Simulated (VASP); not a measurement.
# Si2B3 (P4_2cm) in VASP: single point with PBE

Aim: the single point of Si2B3 with PBE.

Everything below comes from runs of VASP 6.6.1. Logs are shortened: lines on timing, memory, paths and dates and some standing lists are left out, and cuts for length are marked.

### 1 The cell of the first run

It takes space group P4_2cm (No. 101, tetragonal). Conventional cell: a = 4.479 Å, b = 4.479 Å, c = 5.540 Å, α = 90.00°, β = 90.00°, γ = 90.00°. Within 2.8 Å of Si (site symmetry m) lie 7 B at 2.01 to 2.79 Å and 1 Si at 2.57 Å. B (site symmetry m) has 1 B at 1.66 Å and 3 Si at 2.06 to 2.11 Å within 2.2 Å. Within 2.2 Å of B (site symmetry 2mm) lie 2 B at 1.66 Å and 2 Si at 2.01 Å.

The cell was generated, and may not be a known phase.

### 2 Single point, PBE

INCAR reads:

```
PREC = Accurate
ENCUT = 500
EDIFF = 1E-6
ISMEAR = 0
SIGMA = 0.1
LREAL = F
LASPH = T
NELM = 120
ALGO = Normal
ISIF = 2
LWAVE = F
LCHARG = T
GGA = PE
LELF = T
LVHAR = T
NBANDS = 28
GGA_COMPAT = F
```

KPOINTS reads:

```
Automatic mesh
0
Gamma
  8 8 6
```

POSCAR reads:

```
Si2B3
1.0
    4.4792657775      0.0000000000      0.0000000000
    0.0000000000      4.4792657775      0.0000000000
    0.0000000000      0.0000000000      5.5404542453
Si B
4 6
Direct
    0.2970382764      0.2970382764      0.4824686997
    0.7029617236      0.7029617236      0.4824686997
    0.7029617236      0.2970382764      0.9824686997
    0.2970382764      0.7029617236      0.9824686997
    0.7382262171      0.7382262171      0.8514687016
    0.2617737829      0.2617737829      0.8514687016
    0.2617737829      0.7382262171      0.3514687016
    0.7382262171      0.2617737829      0.3514687016
    0.0000000000      0.0000000000      0.3545059574
    0.0000000000      0.0000000000      0.8545059574
```

Potentials or basis: VASP PAW PBE potentials, release 64 (Si, B).

Run with:

```
$ cat potpaw_PBE.64/Si/POTCAR potpaw_PBE.64/B/POTCAR > POTCAR
$ mpirun -np 1 vasp_std > vasp.out
```

OUTCAR:

```text
PREC = Accurate
   ENCUT = 500
   EDIFF = 1E-6
   ISMEAR = 0
   LREAL = F
   LASPH = T
   NELM = 120
   ISIF = 2
   GGA = PE

 ion  position               nearest neighbor table
   1  0.297  0.297  0.482-   9 2.01   6 2.06   8 2.11   7 2.11   2 2.57   7 2.61   8 2.61
   2  0.703  0.703  0.482-   9 2.01   5 2.06   8 2.11   7 2.11   1 2.57   8 2.61   7 2.61
   3  0.703  0.297  0.982-  10 2.01   8 2.06   5 2.11   6 2.11   4 2.57   6 2.61   5 2.61
   4  0.297  0.703  0.982-  10 2.01   7 2.06   5 2.11   6 2.11   3 2.57   6 2.61   5 2.61
   5  0.738  0.738  0.851-  10 1.66   2 2.06   4 2.11   3 2.11   4 2.61   3 2.61
   6  0.262  0.262  0.851-  10 1.66   1 2.06   4 2.11   3 2.11   4 2.61   3 2.61
   7  0.262  0.738  0.351-   9 1.66   4 2.06   1 2.11   2 2.11   1 2.61   2 2.61
   8  0.738  0.262  0.351-   9 1.66   3 2.06   1 2.11   2 2.11   1 2.61   2 2.61
   9  0.000  0.000  0.355-   7 1.66   8 1.66   1 2.01   2 2.01
  10  0.000  0.000  0.855-   5 1.66   6 1.66   3 2.01   4 2.01

  LATTYP: Found a simple tetragonal cell.
 ALAT       =     4.4792657775
 C/A-ratio  =     1.2369112530

  Lattice vectors:

 A1 = (   4.4792657775,   0.0000000000,   0.0000000000)
 A2 = (   0.0000000000,   4.4792657775,   0.0000000000)
 A3 = (   0.0000000000,   0.0000000000,   5.5404542453)

Analysis of symmetry for initial positions (statically):
=====================================================================
 Subroutine PRICEL returns:
 Original cell was already a primitive cell.

 Routine SETGRP: Setting up the symmetry group for a
 simple tetragonal supercell.

 Subroutine GETGRP returns: Found  8 space group operations
 (whereof  4 operations were pure point group operations)
 out of a pool of 16 trial point group operations.

The static configuration has the point symmetry C_2v.
 The point group associated with its full space group is C_4v.

Analysis of symmetry for dynamics (positions and initial velocities):
=====================================================================
 Subroutine PRICEL returns:
 Original cell was already a primitive cell.

 Routine SETGRP: Setting up the symmetry group for a
 simple tetragonal supercell.

 Subroutine GETGRP returns: Found  8 space group operations
 (whereof  4 operations were pure point group operations)
 out of a pool of 16 trial point group operations.

The dynamic configuration has the point symmetry C_2v.
 The point group associated with its full space group is C_4v.

 Subroutine INISYM returns: Found  8 space group operations
 (whereof  4 operations are pure point group operations),
 and found     1 'primitive' translations

----------------------------------------------------------------------------------------

                                     Primitive cell

  volume of cell :     111.1627

  direct lattice vectors                    reciprocal lattice vectors
     4.479265778  0.000000000  0.000000000     0.223250874  0.000000000  0.000000000
     0.000000000  4.479265778  0.000000000     0.000000000  0.223250874  0.000000000
     0.000000000  0.000000000  5.540454245     0.000000000  0.000000000  0.180490616

  length of vectors
     4.479265778  4.479265778  5.540454245     0.223250874  0.223250874  0.180490616

  position of ions in fractional coordinates (direct lattice)
     0.297038276  0.297038276  0.482468700
     0.702961724  0.702961724  0.482468700
     0.702961724  0.297038276  0.982468700
     0.297038276  0.702961724  0.982468700
     0.738226217  0.738226217  0.851468702
     0.261773783  0.261773783  0.851468702
     0.261773783  0.738226217  0.351468702
     0.738226217  0.261773783  0.351468702
     0.000000000  0.000000000  0.354505957
     0.000000000  0.000000000  0.854505957

  ion indices of the primitive-cell ions
   primitive index   ion index
                 1           1
                 2           2
                 3           3
                 4           4
                 5           5
                 6           6
                 7           7
                 8           8
                 9           9
                10          10

----------------------------------------------------------------------------------------

 KPOINTS: Automatic mesh

Automatic generation of k-mesh.
 Grid dimensions read from file:
 generate k-points for:    8    8    6

 Generating k-lattice:

  Cartesian coordinates                     Fractional coordinates (reciprocal lattice)
     0.027906359  0.000000000  0.000000000     0.125000000  0.000000000  0.000000000
     0.000000000  0.027906359  0.000000000     0.000000000  0.125000000  0.000000000
     0.000000000  0.000000000  0.030081769     0.000000000  0.000000000  0.166666667

  Length of vectors
     0.027906359  0.027906359  0.030081769

  Shift w.r.t. Gamma in fractional coordinates (k-lattice)
     0.000000000  0.000000000  0.000000000

 Subroutine IBZKPT returns following result:
 ===========================================

 Found     60 irreducible k-points:

 Following reciprocal coordinates:
            Coordinates               Weight
  0.000000  0.000000  0.000000      1.000000
  0.125000  0.000000  0.000000      4.000000
  0.250000  0.000000  0.000000      4.000000
  0.375000  0.000000  0.000000      4.000000
  0.500000  0.000000  0.000000      2.000000
  0.125000  0.125000  0.000000      4.000000
[... 16 lines left out ...]
  0.375000  0.125000  0.166667     16.000000
  0.500000  0.125000  0.166667      8.000000
 [... further k-points ...]
   k-points           NKPTS =     60   k-points in BZ     NKDIM =     60   number of bands    NBANDS=     28
   number of dos      NEDOS =    301   number of ions     NIONS =     10
   total plane-waves  NPLWV =  51840
   dimension x,y,z NGX =    36 NGY =   36 NGZ =   40
   dimension x,y,z NGXF=    72 NGYF=   72 NGZF=   80
   ions per type =               4   6
   NGX,Y,Z   is equivalent  to a cutoff of  13.36, 13.36, 12.00 a.u.
   NGXF,Y,Z  is equivalent  to a cutoff of  26.72, 26.72, 24.00 a.u.
 SYSTEM =  unknown system
   PREC   = accura    normal or accurate (medium, high low for compatibility)
   ISTART =      0    job   : 0-new  1-cont  2-samecut
   ICHARG =      2    charge: 1-file 2-atom 10-const
   ISPIN  =      1    spin polarized calculation?
   LNONCOLLINEAR =      F non collinear calculations
   LSORBIT =      F    spin-orbit coupling
   LASPH  =      T    aspherical Exc in radial PAW
   ENCUT  =  500.0 eV  36.75 Ry    6.06 a.u.   8.17  8.17 10.10*2*pi/ulx,y,z
   NELM   =    120;   NELMIN=  2; NELMDL= -5     # of ELM steps
   EDIFF  = 0.1E-05   stopping-criterion for ELM
   LREAL  =      F    real-space projection
   EDIFFG = 0.1E-04   stopping-criterion for IOM
   NSW    =      0    number of steps for IOM
   IBRION =     -1    ionic relax: 0-MD 1-quasi-New 2-CG
   NFREE  =      0    steps in history (QN), initial steepest desc. (CG)
   ISIF   =      2    stress and relaxation
   ISYM   =      2    0-nonsym 1-usesym 2-fastsym
   POTIM  = 0.5000    time-step for ionic-motion
   TEBEG  =    0.0;   TEEND  =   0.0 temperature during run
   PSTRESS=    0.0 pullay stress
   NELECT =      34.0000    total number of electrons
   NUPDOWN=      -1.0000    fix difference up-down
   EMIN   =  10.00;   EMAX   =-10.00  energy-range for DOS
   EFERMI =   0.00;   METHOD = LEGACY
   ISMEAR =     0;   SIGMA  =   0.10  broadening in eV -4-tet -1-fermi 0-gaus
   EFERMI_NEDOS =   21; number of points for ismear=-14 and -15
   IALGO  =     38    algorithm
   IMIX   =      4    mixing-type and parameters
     AMIX     =   0.40;   BMIX     =  1.00
     AMIX_MAG =   1.60;   BMIX_MAG =  1.00
  volume/ion in A,a.u.               =      11.12        75.02
  Fermi-wavevector in a.u.,A,eV,Ry     =   1.103015  2.084396 16.553424  1.216642
  Thomas-Fermi vector in A             =   2.239467
   LORBIT       =      0    0 simple, 1 ext, 2 COOP (PROOUT), +10 PAW based schemes
   GGA     = PE    functional components
   LHFCALC =     F    Hartree Fock is set to
   AEXX    =    0.0000 exact exchange contribution
   IVDW    =     0    specifies the selected vdW correction
   LEPSILON=     F    determine dielectric tensor
   LRPA    =     F    only Hartree local field effects (RPA)
 non-spin polarized calculation
 Gauss-broadening in eV      SIGMA  =   0.10
  energy-cutoff  :      500.00
  volume of cell :      111.16
 maximum number of plane-waves:      2852
 NGX is ok and might be reduce to    36

 number of electron      34.0000000 magnetization

 Free energy of the ion-electron system (eV)
  ---------------------------------------------------
  ext. energy  EPLUGINS =         0.00000000
  ---------------------------------------------------
  free energy    TOTEN  =       -57.49050055 eV

  energy without entropy =      -57.47787291  energy(sigma->0) =      -57.48418673

 E-fermi :   7.0496     XC(G=0): -10.8915

 val. band max:        7.0379203859   @ k =   0.5000   0.3750   0.5000
 cond. band min:       7.0537498052   @ k =   0.3750   0.3750   0.3333
 fundamental gap:      0.0158294193
 Fermi energy:         7.0495562772

 k-point     1 :       0.0000    0.0000    0.0000
  band No.  band energies     occupation
      1      -6.8967      2.00000
      2      -3.7736      2.00000
      3      -1.6563      2.00000
      4      -1.4120      2.00000
      5      -1.0367      2.00000
      6      -1.0367      2.00000
[... 20 lines left out ...]
     27      13.0935      0.00000
     28      13.7055      0.00000

 k-point     2 :       0.1250    0.0000    0.0000
  band No.  band energies     occupation
      1      -6.7978      2.00000
      2      -3.6807      2.00000
      3      -2.4253      2.00000
      4      -1.3408      2.00000
      5      -0.9730      2.00000
      6      -0.5584      2.00000
[... 20 lines left out ...]
     27      13.4174      0.00000
     28      13.6901      0.00000

 k-point     3 :       0.2500    0.0000    0.0000
  band No.  band energies     occupation
      1      -6.5020      2.00000
      2      -3.4922      2.00000
      3      -3.4040      2.00000
      4      -1.1712      2.00000
      5      -0.8231      2.00000
      6      -0.4521      2.00000
[... 20 lines left out ...]
     27      13.2949      0.00000
     28      14.4170      0.00000

 k-point     4 :       0.3750    0.0000    0.0000
  band No.  band energies     occupation
      1      -6.0128      2.00000
      2      -4.4868      2.00000
      3      -2.9524      2.00000
      4      -1.5360      2.00000
      5      -0.8059      2.00000
      6      -0.4870      2.00000
[... 20 lines left out ...]
     27      13.8223      0.00000
     28      14.0134      0.00000

 k-point     5 :       0.5000    0.0000    0.0000
  band No.  band energies     occupation
      1      -5.3545      2.00000
      2      -5.3186      2.00000
      3      -2.4596      2.00000
      4      -2.1568      2.00000
      5      -0.6975      2.00000
      6      -0.3439      2.00000
[... 20 lines left out ...]
     27      13.6801      0.00000
     28      14.2790      0.00000

 k-point     6 :       0.1250    0.1250    0.0000
  band No.  band energies     occupation
      1      -6.6992      2.00000
      2      -3.5883      2.00000
      3      -2.6348      2.00000
      4      -1.5839      2.00000
      5      -1.2713      2.00000
      6       0.0326      2.00000
[... 463 lines left out ...]
      5      -0.7140      2.00000
      6      -0.1690      2.00000
[... 20 lines left out ...]
     27      13.2996      0.00000
     28      14.0072      0.00000

 k-point    22 :       0.2500    0.1250    0.1667
  band No.  band energies     occupation
      1      -6.2915      2.00000
      2      -3.8235      2.00000
      3      -3.3544      2.00000
      4      -1.6179      2.00000
      5      -0.9781      2.00000
      6      -0.2767      2.00000
[... 20 lines left out ...]
     27      13.4409      0.00000
     28      14.2762      0.00000

 k-point    23 :       0.3750    0.1250    0.1667
  band No.  band energies     occupation
      1      -5.8057      2.00000
      2      -4.3010      2.00000
      3      -3.3687      2.00000
      4      -2.0074      2.00000
      5      -1.0426      2.00000
      6      -0.2701      2.00000
[... 20 lines left out ...]
     27      13.5317      0.00000
     28      13.9190      0.00000

 k-point    24 :       0.5000    0.1250    0.1667
  band No.  band energies     occupation
      1      -5.1613      2.00000
      2      -5.1104      2.00000
      3      -2.8496      2.00000
      4      -2.6279      2.00000
      5      -0.7379      2.00000
      6      -0.4769      2.00000
[... 20 lines left out ...]
     27      13.8650      0.00000
     28      13.9479      0.00000

 [... further k-points ...]

------------------------ aborting loop because EDIFF is reached ----------------------------------------

  FORCE on cell =-STRESS in cart. coord.  units (eV):
  Direction    XX          YY          ZZ          XY          YZ          ZX
  --------------------------------------------------------------------------------------
  -------------------------------------------------------------------------------------
  Total       -0.0134724     -0.0134724     -0.0430474     -0.0000000      0.0000000      0.0000000
  in kB       -0.1941768     -0.1941768     -0.6204384     -0.0000000      0.0000000      0.0000000
  external PRESSURE =      -0.3362640 kB  Pullay stress =       0.0000000 kB

 VOLUME and BASIS-vectors are now :
 -----------------------------------------------------------------------------
  energy-cutoff  :      500.00
  volume of cell :      111.16
      direct lattice vectors                 reciprocal lattice vectors
     4.479265778  0.000000000  0.000000000     0.223250874  0.000000000  0.000000000
     0.000000000  4.479265778  0.000000000     0.000000000  0.223250874  0.000000000
     0.000000000  0.000000000  5.540454245     0.000000000  0.000000000  0.180490616

 POSITION                                       TOTAL-FORCE (eV/Angst)
 -----------------------------------------------------------------------------------
      1.33051      1.33051      2.67310        -0.002662     -0.002662     -0.001383
      3.14875      3.14875      2.67310         0.002662      0.002662     -0.001383
      3.14875      1.33051      5.44332         0.002662     -0.002662     -0.001383
      1.33051      3.14875      5.44332        -0.002662      0.002662     -0.001383
      3.30671      3.30671      4.71752        -0.006716     -0.006716     -0.000153
      1.17255      1.17255      4.71752         0.006716      0.006716     -0.000153
      1.17255      3.30671      1.94730         0.006716     -0.006716     -0.000153
      3.30671      1.17255      1.94730        -0.006716      0.006716     -0.000153
      0.00000      0.00000      1.96412         0.000000      0.000000      0.003073
      0.00000      0.00000      4.73435         0.000000      0.000000      0.003073
 -----------------------------------------------------------------------------------
    total drift:                               -0.000000      0.000000      0.000189

  FREE ENERGIE OF THE ION-ELECTRON SYSTEM (eV)
  ---------------------------------------------------
  free  energy   TOTEN  =       -57.4905005510 eV

  energy  without entropy=      -57.4778729147  energy(sigma->0) =      -57.48418673
```

Wall time 66 s (1 thread of Intel Xeon 6975P-C (Granite Rapids), shared host); peak memory 0.28 GiB.

What came out:

```yaml
Free_energy: -57.4905 eV
Pressure: 0.0 GPa
Largest_force: 0.009 eV/Å
Band_gap_on_the_k_mesh: zero (bands 17 and 18 overlap by 2.18 eV)
```

Forces on the atoms (eV/Å):
```
Si  -0.003 -0.003 -0.001
Si   0.003  0.003 -0.001
Si   0.003 -0.003 -0.001
Si  -0.003  0.003 -0.001
B   -0.007 -0.007  0.000
B    0.007  0.007  0.000
B    0.007 -0.007  0.000
B   -0.007  0.007  0.000
B    0.000  0.000  0.003
B    0.000  0.000  0.003
```

Levels at points of the mesh, in eV from the Fermi level:
| k point | band 13 | band 14 | band 15 | band 16 | band 17 | band 18 | band 19 | band 20 | band 21 | band 22 |
| --- | --- | --- | --- | --- | --- | --- | --- | --- | --- | --- |
| (0.00, 0.00, 0.00) | -2.89 | -2.22 | -2.22 | -1.95 | -0.56 | -0.56 | -0.49 | 0.94 | 1.99 | 2.13 |
| (0.50, 0.00, 0.00) | -2.83 | -2.44 | -1.98 | -1.63 | 0.16 | 0.66 | 1.44 | 2.33 | 2.42 | 3.55 |
| (0.50, 0.50, 0.00) | -2.01 | -2.01 | 0.86 | 1.22 | 1.22 | 2.03 | 2.47 | 2.75 | 3.75 | 3.96 |
| (0.00, 0.00, 0.50) | -2.84 | -2.84 | -1.89 | -1.89 | 0.13 | 0.13 | 1.16 | 1.16 | 1.92 | 1.92 |
| (0.50, 0.00, 0.50) | -2.64 | -2.64 | -2.51 | -2.51 | 0.21 | 0.21 | 2.15 | 2.15 | 3.81 | 3.81 |
| (0.50, 0.50, 0.50) | -1.91 | -1.91 | -0.08 | -0.08 | 0.93 | 0.93 | 1.43 | 1.43 | 2.74 | 2.74 |
